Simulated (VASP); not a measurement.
Write the native input for VASP 6.6.1 that does the following.

* Task: single point
* Functional: RPBE
* Potentials or basis: VASP PAW PBE potentials, release 64 (Fe_sv)
* Cutoff: 690 eV
* k mesh: 15 × 15 × 15
* Occupations: fermi-dirac, width 0.1 eV
* Spin: no spin polarisation
* Dipole correction: no
* Further INCAR settings: ALGO = Normal; EDIFF = 1e-06; NBANDS = 14

The structure of Fe lies in POSCAR:

```
Fe
1.0
   -1.3911065625      1.3911065625      1.3911065625
    1.3911065625     -1.3911065625      1.3911065625
    1.3911065625      1.3911065625     -1.3911065625
Fe
1
Direct
    0.0000000000      0.0000000000      0.0000000000
```

The input as run:

INCAR

```
SYSTEM = Fe
PREC = Accurate
ENCUT = 690
EDIFF = 1E-6
ISMEAR = -1
SIGMA = 0.1
LREAL = .FALSE.
LASPH = .TRUE.
NELM = 120
ALGO = Normal
ISIF = 2
LWAVE = .FALSE.
LCHARG = .FALSE.
GGA = RP
NBANDS = 14
GGA_COMPAT = .FALSE.
```

KPOINTS

```
Automatic mesh
0
G
  15 15 15
  0 0 0
```

Potentials or basis: VASP PAW PBE potentials, release 64 (Fe_sv).

Command:

```bash
$ cat potpaw_PBE.64/Fe_sv/POTCAR > POTCAR
$ mpirun -np 1 vasp_std > vasp.out
```

It gave:

- Pressure: -1.7 GPa
- Band gap on the k mesh: zero (bands 8 and 9 overlap by 1.82 eV)

Caveat: the PAW data sets were made with another functional, which shifts forces and pressure a little; the run has no spin polarisation.

It took 9.2 s on 1 thread of Intel(R) Xeon(R) 6975P-C (Granite Rapids), on a shared host, peak memory 0.15 GiB.
